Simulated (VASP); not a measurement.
# Mn3Si (Fm-3m) in VASP: further runs

Mn3Si is run at these levels: LDA; tasks: single point.

All numbers are computed with VASP 6.6.1; they aren't measurements. Logs are shortened: lines on timing, memory, paths and dates and some standing lists are left out, and cuts for length are marked.

## (1) The cell of the first run

The structure is cubic, space group Fm-3m (No. 225). The conventional cell has a = 5.722 Å, b = 5.722 Å, c = 5.722 Å, α = 90.00°, β = 90.00°, γ = 90.00°. Within 3.3 Å of Mn (site symmetry m-3m) lie 8 Mn at 2.48 Å and 6 Si at 2.86 Å. Mn (site symmetry -43m) has 10 Mn at 2.48 to 2.86 Å and 4 Si at 2.48 Å within 3.3 Å. Within 3.3 Å of Si (site symmetry m-3m) lie 14 Mn at 2.48 to 2.86 Å.

## (2) Single point, LDA, collinear spin, ferrimagnetic start

Input file INCAR:

```
SYSTEM = Mn3Si
PREC     = Accurate       ! precision mode
ENCUT    = 520            ! plane-wave cutoff, eV
EDIFF    = 1E-6           ! SCF threshold, eV
ISMEAR   = -1             ! smearing method
SIGMA    = 0.05           ! smearing width, eV
LREAL    = .False.        ! projectors in reciprocal space
LASPH    = .True.         ! aspherical terms in the spheres
NELM     = 150            ! most SCF steps
ALGO     = Normal         ! electronic algorithm
ISIF     = 2              ! what is computed and relaxed
LWAVE    = .False.        ! write WAVECAR
LCHARG   = .False.        ! write CHGCAR
ISPIN    = 2              ! spin polarisation
MAGMOM   = 2.164 -0.612 -0.612 0 ! initial moments
LORBIT   = 11             ! projections on sites
NUPDOWN  = 0.94           ! fixed moment
LMAXMIX  = 4              ! l up to which the mixer works
GGA      = CA             ! functional
NBANDS   = 34             ! bands
```

Input file KPOINTS:

```
regular mesh
0
Gamma
  10 10 10
  0 0 0
```

Input file POSCAR:

```
Mn3Si
1.0
    0.0000000000      2.8610000000      2.8610000000
    2.8610000000      0.0000000000      2.8610000000
    2.8610000000      2.8610000000      0.0000000000
Mn Si
3 1
Direct
    0.5000000000      0.5000000000      0.5000000000
    0.2500000000      0.2500000000      0.2500000000
    0.7500000000      0.7500000000      0.7500000000
    0.0000000000      0.0000000000      0.0000000000
```

Potentials or basis: VASP PAW LDA potentials, release 64 (Mn_pv, Si).

Launch:

```console
cat potpaw_LDA.64/Mn_pv/POTCAR potpaw_LDA.64/Si/POTCAR > POTCAR
mpirun -np 1 vasp_std > vasp.out
```

OUTCAR:

```text
SYSTEM = Mn3Si
   PREC = Accurate
   ENCUT = 520
   EDIFF = 1E-6
   ISMEAR = -1
   LREAL = .False.
   LASPH = .True.
   NELM = 150
   ISIF = 2
   ISPIN = 2
   LORBIT = 11
   NUPDOWN = 0.94
   GGA = CA

 ion  position               nearest neighbor table
   1  0.500  0.500  0.500-   2 2.48   2 2.48   2 2.48   3 2.48   3 2.48   3 2.48   3 2.48   2 2.48
                             4 2.86   4 2.86   4 2.86   4 2.86   4 2.86   4 2.86
   2  0.250  0.250  0.250-   4 2.48   4 2.48   4 2.48   1 2.48   1 2.48   1 2.48   4 2.48   1 2.48
                             3 2.86   3 2.86   3 2.86   3 2.86   3 2.86   3 2.86
   3  0.750  0.750  0.750-   1 2.48   1 2.48   1 2.48   4 2.48   4 2.48   4 2.48   4 2.48   1 2.48
                             2 2.86   2 2.86   2 2.86   2 2.86   2 2.86   2 2.86
   4  0.000  0.000  0.000-   3 2.48   3 2.48   3 2.48   2 2.48   2 2.48   2 2.48   3 2.48   2 2.48
                             1 2.86   1 2.86   1 2.86   1 2.86   1 2.86   1 2.86

  LATTYP: Found a face centered cubic cell.
 ALAT       =     5.7220000000

  Lattice vectors:

 A1 = (   0.0000000000,   2.8610000000,   2.8610000000)
 A2 = (   2.8610000000,   0.0000000000,   2.8610000000)
 A3 = (   2.8610000000,   2.8610000000,   0.0000000000)

Analysis of symmetry for initial positions (statically):
=====================================================================
 Subroutine PRICEL returns:
 Original cell was already a primitive cell.

 Routine SETGRP: Setting up the symmetry group for a
 face centered cubic supercell.

 Subroutine GETGRP returns: Found 48 space group operations
 (whereof 48 operations were pure point group operations)
 out of a pool of 48 trial point group operations.

The static configuration has the point symmetry O_h .

Analysis of symmetry for dynamics (positions and initial velocities):
=====================================================================
 Subroutine PRICEL returns:
 Original cell was already a primitive cell.

 Routine SETGRP: Setting up the symmetry group for a
 face centered cubic supercell.

 Subroutine GETGRP returns: Found 48 space group operations
 (whereof 48 operations were pure point group operations)
 out of a pool of 48 trial point group operations.

The dynamic configuration has the point symmetry O_h .

Analysis of structural, dynamic, and magnetic symmetry:
=====================================================================
 Subroutine PRICEL returns:
 Original cell was already a primitive cell.

 Routine SETGRP: Setting up the symmetry group for a
 face centered cubic supercell.

 Subroutine GETGRP returns: Found 48 space group operations
 (whereof 48 operations were pure point group operations)
 out of a pool of 48 trial point group operations.

The overall configuration has the point symmetry O_h .

 Subroutine INISYM returns: Found 48 space group operations
 (whereof 48 operations are pure point group operations),
 and found     1 'primitive' translations

----------------------------------------------------------------------------------------

                                     Primitive cell

  volume of cell :      46.8364

  direct lattice vectors                    reciprocal lattice vectors
     0.000000000  2.861000000  2.861000000    -0.174764069  0.174764069  0.174764069
     2.861000000  0.000000000  2.861000000     0.174764069 -0.174764069  0.174764069
     2.861000000  2.861000000  0.000000000     0.174764069  0.174764069 -0.174764069

  length of vectors
     4.046065002  4.046065002  4.046065002     0.302700246  0.302700246  0.302700246

  position of ions in fractional coordinates (direct lattice)
     0.500000000  0.500000000  0.500000000
     0.250000000  0.250000000  0.250000000
     0.750000000  0.750000000  0.750000000
     0.000000000  0.000000000  0.000000000

  ion indices of the primitive-cell ions
   primitive index   ion index
                 1           1
                 2           2
                 3           3
                 4           4

----------------------------------------------------------------------------------------

 KPOINTS: regular mesh

Automatic generation of k-mesh.
 Grid dimensions read from file:
 generate k-points for:   10   10   10

 Generating k-lattice:

  Cartesian coordinates                     Fractional coordinates (reciprocal lattice)
    -0.017476407  0.017476407  0.017476407     0.100000000  0.000000000  0.000000000
     0.017476407 -0.017476407  0.017476407     0.000000000  0.100000000  0.000000000
     0.017476407  0.017476407 -0.017476407     0.000000000  0.000000000  0.100000000

  Length of vectors
     0.030270025  0.030270025  0.030270025

  Shift w.r.t. Gamma in fractional coordinates (k-lattice)
     0.000000000  0.000000000  0.000000000

 Subroutine IBZKPT returns following result:
 ===========================================

 Found     47 irreducible k-points:

 Following reciprocal coordinates:
            Coordinates               Weight
  0.000000  0.000000  0.000000      1.000000
  0.100000  0.000000  0.000000      8.000000
  0.200000  0.000000  0.000000      8.000000
  0.300000  0.000000  0.000000      8.000000
  0.400000  0.000000  0.000000      8.000000
  0.500000  0.000000  0.000000      4.000000
[... 16 lines left out ...]
  0.300000  0.300000  0.000000      6.000000
  0.400000  0.300000  0.000000     24.000000
 [... further k-points ...]
   k-points           NKPTS =     47   k-points in BZ     NKDIM =     47   number of bands    NBANDS=     34
   number of dos      NEDOS =    301   number of ions     NIONS =      4
   total plane-waves  NPLWV =  27000
   dimension x,y,z NGX =    30 NGY =   30 NGZ =   30
   dimension x,y,z NGXF=    60 NGYF=   60 NGZF=   60
   ions per type =               3   1
   NGX,Y,Z   is equivalent  to a cutoff of  12.33, 12.33, 12.33 a.u.
   NGXF,Y,Z  is equivalent  to a cutoff of  24.65, 24.65, 24.65 a.u.
 SYSTEM =  Mn3Si
   PREC   = accura    normal or accurate (medium, high low for compatibility)
   ISTART =      0    job   : 0-new  1-cont  2-samecut
   ICHARG =      2    charge: 1-file 2-atom 10-const
   ISPIN  =      2    spin polarized calculation?
   LNONCOLLINEAR =      F non collinear calculations
   LSORBIT =      F    spin-orbit coupling
   LASPH  =      T    aspherical Exc in radial PAW
   ENCUT  =  520.0 eV  38.22 Ry    6.18 a.u.   7.52  7.52  7.52*2*pi/ulx,y,z
   NELM   =    150;   NELMIN=  2; NELMDL= -5     # of ELM steps
   EDIFF  = 0.1E-05   stopping-criterion for ELM
   LREAL  =      F    real-space projection
   EDIFFG = 0.1E-04   stopping-criterion for IOM
   NSW    =      0    number of steps for IOM
   IBRION =     -1    ionic relax: 0-MD 1-quasi-New 2-CG
   NFREE  =      0    steps in history (QN), initial steepest desc. (CG)
   ISIF   =      2    stress and relaxation
   ISYM   =      2    0-nonsym 1-usesym 2-fastsym
   POTIM  = 0.5000    time-step for ionic-motion
   TEBEG  =    0.0;   TEEND  =   0.0 temperature during run
   PSTRESS=    0.0 pullay stress
   NELECT =      43.0000    total number of electrons
   NUPDOWN=       0.9400    fix difference up-down
   EMIN   =  10.00;   EMAX   =-10.00  energy-range for DOS
   EFERMI =   0.00;   METHOD = LEGACY
   ISMEAR =    -1;   SIGMA  =   0.05  broadening in eV -4-tet -1-fermi 0-gaus
   EFERMI_NEDOS =   21; number of points for ismear=-14 and -15
   IALGO  =     38    algorithm
   IMIX   =      4    mixing-type and parameters
     AMIX     =   0.40;   BMIX     =  1.00
     AMIX_MAG =   1.60;   BMIX_MAG =  1.00
  volume/ion in A,a.u.               =      11.71        79.02
  Fermi-wavevector in a.u.,A,eV,Ry     =   1.591121  3.006782 34.445395  2.531665
  Thomas-Fermi vector in A             =   2.689710
   LORBIT       =     11    0 simple, 1 ext, 2 COOP (PROOUT), +10 PAW based schemes
   GGA     = CA    functional components
   LHFCALC =     F    Hartree Fock is set to
   AEXX    =    0.0000 exact exchange contribution
   IVDW    =     0    specifies the selected vdW correction
   LEPSILON=     F    determine dielectric tensor
   LRPA    =     F    only Hartree local field effects (RPA)
 spin polarized calculation
  energy-cutoff  :      520.00
  volume of cell :       46.84
 maximum number of plane-waves:      1295
   NGX = 15   NGY = 15   NGZ = 15

 number of electron      43.0000044 magnetization       0.9400000

 Free energy of the ion-electron system (eV)
  ---------------------------------------------------
  ext. energy  EPLUGINS =         0.00000000
  ---------------------------------------------------
  free energy    TOTEN  =       -37.24191400 eV

  energy without entropy =      -37.20817432  energy(sigma->0) =      -37.22504416

 E-fermi :  10.4397     XC(G=0): -13.3975

 val. band max:       10.3906410415   @ k =   0.5000   0.4000   0.0000
 cond. band min:      10.0730724906   @ k =   0.5000   0.2000   0.1000
 fundamental gap:     -0.3175685509
 Fermi energy:        10.0652143495

 spin component 1

 k-point     1 :       0.0000    0.0000    0.0000
  band No.  band energies     occupation
      1     -38.5882      1.00000
      2     -38.5882      1.00000
      3     -38.5882      1.00000
      4     -36.9647      1.00000
      5     -36.9647      1.00000
      6     -36.9647      1.00000
[... 853 lines left out ...]
     32      18.9775      0.00000
     33      20.6206      0.00000

 [... further k-points ...]

 spin component 2

 k-point     1 :       0.0000    0.0000    0.0000
  band No.  band energies     occupation
      1     -37.6103      1.00000
      2     -37.6103      1.00000
      3     -37.6103      1.00000
      4     -37.5471      1.00000
      5     -37.5471      1.00000
      6     -37.5471      1.00000
[... 853 lines left out ...]
     32      18.9654      0.00000
     33      20.7533      0.00000

 [... further k-points ...]

 [bands above 33 left out]

------------------------ aborting loop because EDIFF is reached ----------------------------------------

  FORCE on cell =-STRESS in cart. coord.  units (eV):
  Direction    XX          YY          ZZ          XY          YZ          ZX
  --------------------------------------------------------------------------------------
  -------------------------------------------------------------------------------------
  Total       -7.0489096     -7.0489096     -7.0489096     -0.0000000      0.0000000     -0.0000000
  in kB     -241.1287260   -241.1287260   -241.1287260     -0.0000000      0.0000000     -0.0000000
  external PRESSURE =    -241.1287260 kB  Pullay stress =       0.0000000 kB

 VOLUME and BASIS-vectors are now :
 -----------------------------------------------------------------------------
  energy-cutoff  :      520.00
  volume of cell :       46.84
      direct lattice vectors                 reciprocal lattice vectors
     0.000000000  2.861000000  2.861000000    -0.174764069  0.174764069  0.174764069
     2.861000000  0.000000000  2.861000000     0.174764069 -0.174764069  0.174764069
     2.861000000  2.861000000  0.000000000     0.174764069  0.174764069 -0.174764069

 POSITION                                       TOTAL-FORCE (eV/Angst)
 -----------------------------------------------------------------------------------
      2.86100      2.86100      2.86100        -0.000000     -0.000000     -0.000000
      1.43050      1.43050      1.43050         0.000000      0.000000      0.000000
      4.29150      4.29150      4.29150        -0.000000     -0.000000     -0.000000
      0.00000      0.00000      0.00000        -0.000000     -0.000000     -0.000000
 -----------------------------------------------------------------------------------
    total drift:                                0.000000     -0.000000      0.000000

  FREE ENERGIE OF THE ION-ELECTRON SYSTEM (eV)
  ---------------------------------------------------
  free  energy   TOTEN  =       -37.2419140029 eV

  energy  without entropy=      -37.2081743166  energy(sigma->0) =      -37.22504416

 total charge

# of ion       s       p       d       tot
------------------------------------------
    1        0.375   6.346   5.102  11.823
    2        0.335   6.344   5.242  11.921
    3        0.335   6.344   5.242  11.921
    4        0.726   0.890   0.000   1.616
--------------------------------------------------
tot          1.771  19.925  15.586  37.281

 magnetization (x)

# of ion       s       p       d       tot
------------------------------------------
    1        0.019   0.020   2.210   2.248
    2       -0.004  -0.011  -0.671  -0.687
    3       -0.004  -0.011  -0.671  -0.687
    4        0.019   0.017   0.000   0.036
--------------------------------------------------
tot          0.029   0.014   0.868   0.911
```

Wall time 92 s (1 thread of Intel Xeon 6975P-C (Granite Rapids), shared host); peak memory 0.23 GiB.

What came out:

| Property | Result |
| --- | --- |
| Free energy | -37.2419 eV |
| Pressure | -24.1 GPa |
| Net moment | 0.94 μB per cell |
| Site moments | Mn +2.25, -0.69 (each value once); Si +0.04 μB |
| Valence electrons inside the program's atomic spheres | Mn 11.82, 11.92 (each value once); Si 1.62 |

Caveat: the cell stands under tension; the total moment is fixed, so each spin has its own Fermi level and the state may be an excited one.

## (3) Single point, LDA, collinear spin, ferrimagnetic start

Input file INCAR:

```
  PREC = Accurate
  ENCUT = 520
  EDIFF = 1E-6
  ISMEAR = -1
  SIGMA = 0.05
  LREAL = False
  LASPH = True
  NELM = 150
  ALGO = Normal
  ISIF = 2
  LWAVE = False
  LCHARG = False
  ISPIN = 2
  MAGMOM = 2.786 -0.788 -0.788 0
  LORBIT = 11
  NUPDOWN = 1.21
  LMAXMIX = 4
  GGA = CA
  NBANDS = 34
```

Input file KPOINTS:

```
Automatic mesh
0
Gamma
  10 10 10
```

POSCAR is that of step 2.

Potentials or basis: VASP PAW LDA potentials, release 64 (Mn_pv, Si).

Launch:

```console
cat potpaw_LDA.64/Mn_pv/POTCAR potpaw_LDA.64/Si/POTCAR > POTCAR
mpirun -np 1 vasp_std > vasp.out
```

It took 78 s on 1 thread of Intel Xeon 6975P-C (Granite Rapids), shared host; peak memory 0.23 GiB.

Results (log left out):

```
Free energy                                           : -37.2519 eV
Pressure                                              : -24.3 GPa
Net moment                                            : 1.21 μB per cell
Site moments                                          : Mn +2.27, -0.56 (each value once); Si +0.03 μB
Valence electrons inside the program's atomic spheres : Mn 11.82, 11.92 (each value once); Si 1.62
```

Caveat: the cell stands under tension; the total moment is fixed, so each spin has its own Fermi level and the state may be an excited one.

## (4) Single point, LDA, collinear spin, ferrimagnetic start

Input file INCAR:

```
ALGO     = Normal         # electronic algorithm
EDIFF    = 1E-6           # SCF threshold, eV
ENCUT    = 520            # plane-wave cutoff, eV
ISIF     = 2              # what is computed and relaxed
ISMEAR   = -1             # smearing method
ISPIN    = 2              # spin polarisation
LASPH    = True           # aspherical terms in the spheres
LCHARG   = True           # write CHGCAR
LELF     = True           # ELF
LMAXMIX  = 4              # l up to which the mixer works
LORBIT   = 11             # projections on sites
LREAL    = False          # projectors in reciprocal space
LVHAR    = True         
LWAVE    = False          # write WAVECAR
MAGMOM   = 2.786 -0.788 -0.788 0 # initial moments
NBANDS   = 34             # bands
NELM     = 150            # most SCF steps
NUPDOWN  = 1.21           # fixed moment
PREC     = Accurate       # precision mode
SIGMA    = 0.05           # smearing width, eV
```

Input file KPOINTS:

```
k-points
0
Gamma
  10 10 10
```

POSCAR is that of step 3.

Launch:

```console
cat potpaw_LDA.64/Mn_pv/POTCAR potpaw_LDA.64/Si/POTCAR > POTCAR
mpirun -np 1 vasp_std > vasp.out
```

Run time: 79 s. Hardware: 1 thread of Intel Xeon 6975P-C (Granite Rapids), shared host; peak memory 0.22 GiB.

It converged, with:

```yaml
Free_energy: -37.2519 eV
Pressure: -24.3 GPa
Net_moment: 1.21 μB per cell
Site_moments: Mn +2.27, -0.56 (each value once); Si +0.03 μB
Valence_electrons_inside_the_program's_atomic_spheres: Mn 11.82, 11.92 (each value once); Si 1.62
```

Caveat: the cell stands under tension; the total moment is fixed, so each spin has its own Fermi level and the state may be an excited one.

(Continued in part 2 of 2.)
